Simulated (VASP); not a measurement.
# C in VASP: single point with PBEsol

Aim: the single point of C with PBEsol.

Everything below comes from runs of VASP 6.6.1. Logs are shortened: lines on timing, memory, paths and dates and some standing lists are left out, and cuts for length are marked.

**1. The cell of the first run**

The cell holds a slab with vacuum, 20 atoms: a = 2.505 Å, b = 2.505 Å, c = 34.101 Å, α = 90.00°, β = 90.00°, γ = 120.00°.

**2. Single point, PBEsol**

The input, INCAR:

```
SYSTEM = C
  PREC = Accurate
  ENCUT = 640
  EDIFF = 1E-6
  ISMEAR = 0
  SIGMA = 0.05
  LREAL = .False.
  LASPH = .True.
  NELM = 300
  ALGO = Normal
  ISIF = 2
  LWAVE = .False.
  LCHARG = .True.
  LDIPOL = .True.
  IDIPOL = 3
  DIPOL = 0.5 0.5 0.500
  GGA = PS
  LVHAR = .True.
  LVACPOTAV = .True.
  NBANDS = 56
  EFIELD = -0.6
  GGA_COMPAT = .False.
  NELMDL = -8
  AMIX = 0.1
  BMIX = 1E-4
  AMIX_MAG = 0.4
  BMIX_MAG = 1E-4
  KPAR = 4
```

The input, KPOINTS:

```
Automatic mesh
0
Gamma
  12 12 1
  0 0 0
```

The input, POSCAR:

```
C
1.0
    2.5053676368      0.0000000000      0.0000000000
   -1.2526838184      2.1697120193      0.0000000000
    0.0000000000      0.0000000000     34.1007856675
C
20
Direct
    0.3333333333      0.6666666667      0.2199362816
    0.0000000000      0.0000000000      0.2351067616
    0.0000000000      0.0000000000      0.2801628792
    0.6666666667      0.3333333333      0.2953333591
    0.6666666667      0.3333333333      0.3411188714
    0.0000000000      0.0000000000      0.3562893514
    0.0000000000      0.0000000000      0.4013454690
    0.3333333333      0.6666666667      0.4165159490
    0.3333333333      0.6666666667      0.4623014612
    0.0000000000      0.0000000000      0.4774719412
    0.0000000000      0.0000000000      0.5225280588
    0.6666666667      0.3333333333      0.5376985388
    0.6666666667      0.3333333333      0.5834840510
    0.0000000000      0.0000000000      0.5986545310
    0.0000000000      0.0000000000      0.6437106486
    0.3333333333      0.6666666667      0.6588811286
    0.3333333333      0.6666666667      0.7046666409
    0.0000000000      0.0000000000      0.7198371208
    0.0000000000      0.0000000000      0.7648932384
    0.6666666667      0.3333333333      0.7800637184
```

Potentials or basis: VASP PAW PBE potentials, release 64 (C).

Command:

```
$ cat potpaw_PBE.64/C/POTCAR > POTCAR
$ mpirun -np 4 vasp_std > vasp.out
```

OUTCAR:

```text
SYSTEM = C
   PREC = Accurate
   ENCUT = 640
   EDIFF = 1E-6
   ISMEAR = 0
   LREAL = .False.
   LASPH = .True.
   NELM = 300
   ISIF = 2
   GGA = PS
   NELMDL = -8
   AMIX = 0.1
   AMIX_MAG = 0.4

 ion  position               nearest neighbor table
   1  0.333  0.667  0.220-   2 1.54   2 1.54   2 1.54
   2  0.000  0.000  0.235-   1 1.54   1 1.54   1 1.54   3 1.54
   3  0.000  0.000  0.280-   4 1.54   4 1.54   4 1.54   2 1.54
   4  0.667  0.333  0.295-   3 1.54   3 1.54   3 1.54   5 1.56
   5  0.667  0.333  0.341-   6 1.54   6 1.54   6 1.54   4 1.56
   6  0.000  0.000  0.356-   5 1.54   5 1.54   5 1.54   7 1.54
   7  0.000  0.000  0.401-   8 1.54   8 1.54   8 1.54   6 1.54
[... 10 lines left out ...]
  18  0.000  0.000  0.720-  17 1.54  17 1.54  17 1.54  19 1.54
  19  0.000  0.000  0.765-  20 1.54  20 1.54  20 1.54  18 1.54
  20  0.667  0.333  0.780-  19 1.54  19 1.54  19 1.54

  LATTYP: Found a hexagonal cell.
 ALAT       =     2.5053676368
 C/A-ratio  =    13.6110905109

  Lattice vectors:

 A1 = (   2.5053676368,   0.0000000000,   0.0000000000)
 A2 = (  -1.2526838184,   2.1697120193,   0.0000000000)
 A3 = (   0.0000000000,   0.0000000000,  34.1007856675)

Analysis of symmetry for initial positions (statically):
=====================================================================
 Subroutine PRICEL returns:
 Original cell was already a primitive cell.

 Routine SETGRP: Setting up the symmetry group for a
 hexagonal supercell.

 Subroutine GETGRP returns: Found 12 space group operations
 (whereof 12 operations were pure point group operations)
 out of a pool of 24 trial point group operations.

The static configuration has the point symmetry D_3d.

Analysis of symmetry for dynamics (positions and initial velocities):
=====================================================================
 An external electric field (EFIELD) may reduce the allowed symmetry operations
 Subroutine PRICEL returns:
 Original cell was already a primitive cell.

 Routine SETGRP: Setting up the symmetry group for a
 hexagonal supercell.

 Subroutine GETGRP returns: Found  6 space group operations
 (whereof  6 operations were pure point group operations)
 out of a pool of 24 trial point group operations.

The dynamic configuration has the point symmetry C_3v.

 Subroutine INISYM returns: Found  6 space group operations
 (whereof  6 operations are pure point group operations),
 and found     1 'primitive' translations

----------------------------------------------------------------------------------------

                                     Primitive cell

  volume of cell :     185.3694

  direct lattice vectors                    reciprocal lattice vectors
     2.505367637  0.000000000  0.000000000     0.399143018  0.230445329  0.000000000
    -1.252683818  2.169712019  0.000000000     0.000000000  0.460890658  0.000000000
     0.000000000  0.000000000 34.100785667     0.000000000  0.000000000  0.029324838

  length of vectors
     2.505367637  2.505367637 34.100785667     0.460890658  0.460890658  0.029324838

  position of ions in fractional coordinates (direct lattice)
     0.333333333  0.666666667  0.219936282
     0.000000000  0.000000000  0.235106762
     0.000000000  0.000000000  0.280162879
     0.666666667  0.333333333  0.295333359
     0.666666667  0.333333333  0.341118871
     0.000000000  0.000000000  0.356289351
[... 12 lines left out ...]
     0.000000000  0.000000000  0.764893238
     0.666666667  0.333333333  0.780063718

  ion indices of the primitive-cell ions
   primitive index   ion index
                 1           1
                 2           2
                 3           3
                 4           4
                 5           5
                 6           6
[... 12 lines left out ...]
                19          19
                20          20

----------------------------------------------------------------------------------------

 KPOINTS: Automatic mesh

Automatic generation of k-mesh.
 Grid dimensions read from file:
 generate k-points for:   12   12    1

 Generating k-lattice:

  Cartesian coordinates                     Fractional coordinates (reciprocal lattice)
     0.033261918  0.019203777  0.000000000     0.083333333 -0.000000000  0.000000000
     0.000000000  0.038407555  0.000000000     0.000000000  0.083333333  0.000000000
     0.000000000  0.000000000  0.029324838     0.000000000  0.000000000  1.000000000

  Length of vectors
     0.038407555  0.038407555  0.029324838

  Shift w.r.t. Gamma in fractional coordinates (k-lattice)
     0.000000000  0.000000000  0.000000000

 Subroutine IBZKPT returns following result:
 ===========================================

 Found     19 irreducible k-points:

 Following reciprocal coordinates:
            Coordinates               Weight
  0.000000  0.000000  0.000000      1.000000
  0.083333  0.000000  0.000000      6.000000
  0.166667  0.000000  0.000000      6.000000
  0.250000  0.000000  0.000000      6.000000
  0.333333  0.000000  0.000000      6.000000
  0.416667  0.000000  0.000000      6.000000
[... 11 lines left out ...]
  0.333333  0.250000  0.000000     12.000000
  0.333333  0.333333  0.000000      2.000000
   k-points           NKPTS =     19   k-points in BZ     NKDIM =     19   number of bands    NBANDS=     56
   number of dos      NEDOS =    301   number of ions     NIONS =     20
   total plane-waves  NPLWV = 165888
   dimension x,y,z NGX =    24 NGY =   24 NGZ =  288
   dimension x,y,z NGXF=    48 NGYF=   48 NGZF=  576
   ions per type =              20
   NGX,Y,Z   is equivalent  to a cutoff of  15.93, 15.93, 14.04 a.u.
   NGXF,Y,Z  is equivalent  to a cutoff of  31.85, 31.85, 28.08 a.u.
 SYSTEM =  C
   PREC   = accura    normal or accurate (medium, high low for compatibility)
   ISTART =      0    job   : 0-new  1-cont  2-samecut
   ICHARG =      2    charge: 1-file 2-atom 10-const
   ISPIN  =      1    spin polarized calculation?
   LNONCOLLINEAR =      F non collinear calculations
   LSORBIT =      F    spin-orbit coupling
   LASPH  =      T    aspherical Exc in radial PAW
   ENCUT  =  640.0 eV  47.04 Ry    6.86 a.u.   5.17  5.17 70.34*2*pi/ulx,y,z
   NELM   =    300;   NELMIN=  2; NELMDL= -8     # of ELM steps
   EDIFF  = 0.1E-05   stopping-criterion for ELM
   LREAL  =      F    real-space projection
   EDIFFG = 0.1E-04   stopping-criterion for IOM
   NSW    =      0    number of steps for IOM
   IBRION =     -1    ionic relax: 0-MD 1-quasi-New 2-CG
   NFREE  =      0    steps in history (QN), initial steepest desc. (CG)
   ISIF   =      2    stress and relaxation
   ISYM   =      2    0-nonsym 1-usesym 2-fastsym
   POTIM  = 0.5000    time-step for ionic-motion
   TEBEG  =    0.0;   TEEND  =   0.0 temperature during run
   PSTRESS=    0.0 pullay stress
   NELECT =      80.0000    total number of electrons
   NUPDOWN=      -1.0000    fix difference up-down
   EMIN   =  10.00;   EMAX   =-10.00  energy-range for DOS
   EFERMI =   0.00;   METHOD = LEGACY
   ISMEAR =     0;   SIGMA  =   0.05  broadening in eV -4-tet -1-fermi 0-gaus
   EFERMI_NEDOS =   21; number of points for ismear=-14 and -15
   IALGO  =     38    algorithm
   IMIX   =      4    mixing-type and parameters
     AMIX     =   0.10;   BMIX     =  0.00
     AMIX_MAG =   0.40;   BMIX_MAG =  0.00
  volume/ion in A,a.u.               =       9.27        62.55
  Fermi-wavevector in a.u.,A,eV,Ry     =   1.237159  2.337891 20.824565  1.530562
  Thomas-Fermi vector in A             =   2.371738
   LORBIT       =      0    0 simple, 1 ext, 2 COOP (PROOUT), +10 PAW based schemes
   GGA     = PS    functional components
   LHFCALC =     F    Hartree Fock is set to
   AEXX    =    0.0000 exact exchange contribution
   IVDW    =     0    specifies the selected vdW correction
   LEPSILON=     F    determine dielectric tensor
   LRPA    =     F    only Hartree local field effects (RPA)
 non-spin polarized calculation
 Gauss-broadening in eV      SIGMA  =   0.05
  energy-cutoff  :      640.00
  volume of cell :      185.37
 maximum number of plane-waves:      6859
 NGX is ok and might be reduce to    24

 dipolmoment           0.000000      0.000000      0.051070 electrons x Angstroem

 number of electron      80.0000000 magnetization

 dipolmoment           0.000000      0.000000     -0.385938 electrons x Angstroem

 Free energy of the ion-electron system (eV)
  ---------------------------------------------------
  ext. energy  EPLUGINS =         0.00000000
  ---------------------------------------------------
  free energy    TOTEN  =      -187.27877345 eV

  energy without entropy =     -187.25706912  energy(sigma->0) =     -187.26792128

 E-fermi :   4.2586     XC(G=0):  -8.6850

 val. band max:        4.2542096843   @ k =   0.3333   0.1667   0.0000
 cond. band min:       4.2592116760   @ k =   0.3333   0.1667   0.0000
 fundamental gap:      0.0050019917
 Fermi energy:         4.2586223562

 k-point     1 :       0.0000    0.0000    0.0000
  band No.  band energies     occupation
      1     -18.5245      2.00000
      2     -18.2349      2.00000
      3     -17.8205      2.00000
      4     -17.2802      2.00000
      5     -16.7076      2.00000
      6     -15.9360      2.00000
[... 44 lines left out ...]
     51       9.8359      0.00000
     52      10.0895      0.00000

 k-point     2 :       0.0833    0.0000    0.0000
  band No.  band energies     occupation
      1     -18.3512      2.00000
      2     -18.0619      2.00000
      3     -17.6481      2.00000
      4     -17.1087      2.00000
      5     -16.5367      2.00000
      6     -15.7669      2.00000
[... 44 lines left out ...]
     51      10.0718      0.00000
     52      10.2434      0.00000
[... 878 lines left out ...]
     51      12.7219      0.00000
     52      13.3689      0.00000

 k-point    19 :       0.3333    0.3333    0.0000
  band No.  band energies     occupation
      1     -11.3895      2.00000
      2     -11.1389      2.00000
      3     -10.9178      2.00000
      4     -10.8880      2.00000
      5     -10.7957      2.00000
      6     -10.7734      2.00000
[... 44 lines left out ...]
     51      12.5881      0.00000
     52      13.3444      0.00000
 [bands above 52 left out]

------------------------ aborting loop because EDIFF is reached ----------------------------------------

  FORCE on cell =-STRESS in cart. coord.  units (eV):
  Direction    XX          YY          ZZ          XY          YZ          ZX
  --------------------------------------------------------------------------------------
  -------------------------------------------------------------------------------------
  Total        0.3214102      0.3214102     -2.5808579      0.0000000     -0.0000000      0.0000000
  in kB        2.7780004      2.7780004    -22.3067718      0.0000000     -0.0000000      0.0000000
  external PRESSURE =      -5.5835904 kB  Pullay stress =       0.0000000 kB

 VOLUME and BASIS-vectors are now :
 -----------------------------------------------------------------------------
  energy-cutoff  :      640.00
  volume of cell :      185.37
      direct lattice vectors                 reciprocal lattice vectors
     2.505367637  0.000000000  0.000000000     0.399143018  0.230445329  0.000000000
    -1.252683818  2.169712019  0.000000000     0.000000000  0.460890658  0.000000000
     0.000000000  0.000000000 34.100785667     0.000000000  0.000000000  0.029324838

 POSITION                                       TOTAL-FORCE (eV/Angst)
 -----------------------------------------------------------------------------------
     -0.00000      1.44647      7.50000         0.000000     -0.000000      4.088699
      0.00000      0.00000      8.01733        -0.000000     -0.000000     -4.694308
      0.00000      0.00000      9.55377        -0.000000     -0.000000      0.847501
      1.25268      0.72324     10.07110        -0.000000     -0.000000     -0.377197
      1.25268      0.72324     11.63242         0.000000      0.000000      0.160215
      0.00000      0.00000     12.14975        -0.000000     -0.000000     -0.082298
[... 12 lines left out ...]
      0.00000      0.00000     26.08346        -0.000000     -0.000000      4.892177
      1.25268      0.72324     26.60079         0.000000     -0.000000     -4.312969
 -----------------------------------------------------------------------------------
    total drift:                                0.000000     -0.000000      0.002013

  FREE ENERGIE OF THE ION-ELECTRON SYSTEM (eV)
  ---------------------------------------------------
  free  energy   TOTEN  =      -187.2787734476 eV

  energy  without entropy=     -187.2570691209  energy(sigma->0) =     -187.26792128
```

Wall time 27 min (4 MPI ranks of Intel Xeon Platinum 8559C (Emerald Rapids), shared host); peak memory 0.55 GiB.

Results:

```yaml
Free_energy: -187.2788 eV
Largest_force: 4.892 eV/Å
Band_gap_on_the_k_mesh: zero (bands 40 and 41 overlap by 0.22 eV)
```

Forces in eV/Å, atoms in the order of the input:
```
C    0.000  0.000  4.089
C    0.000  0.000 -4.694
C    0.000  0.000  0.848
C    0.000  0.000 -0.377
C    0.000  0.000  0.160
C    0.000  0.000 -0.082
C    0.000  0.000  0.037
C    0.000  0.000 -0.015
C    0.000  0.000  0.007
C    0.000  0.000 -0.010
C    0.000  0.000  0.010
C    0.000  0.000 -0.007
C    0.000  0.000  0.014
C    0.000  0.000 -0.036
C    0.000  0.000  0.076
C    0.000  0.000 -0.151
C    0.000  0.000  0.356
C    0.000  0.000 -0.802
C    0.000  0.000  4.892
C    0.000  0.000 -4.313
```

Levels at points of the mesh, in eV from the Fermi level:
```
           k point  band 38  band 39  band 40  band 41  band 42  band 43
(0.00, 0.00, 0.00)    -0.59    -0.59     0.01     0.11     3.64     4.37
(0.50, 0.00, 0.00)    -3.74    -3.64    -0.10    -0.10     3.49     3.75
```

Caveat: the PAW data sets were made with another functional, which shifts forces and pressure a little.
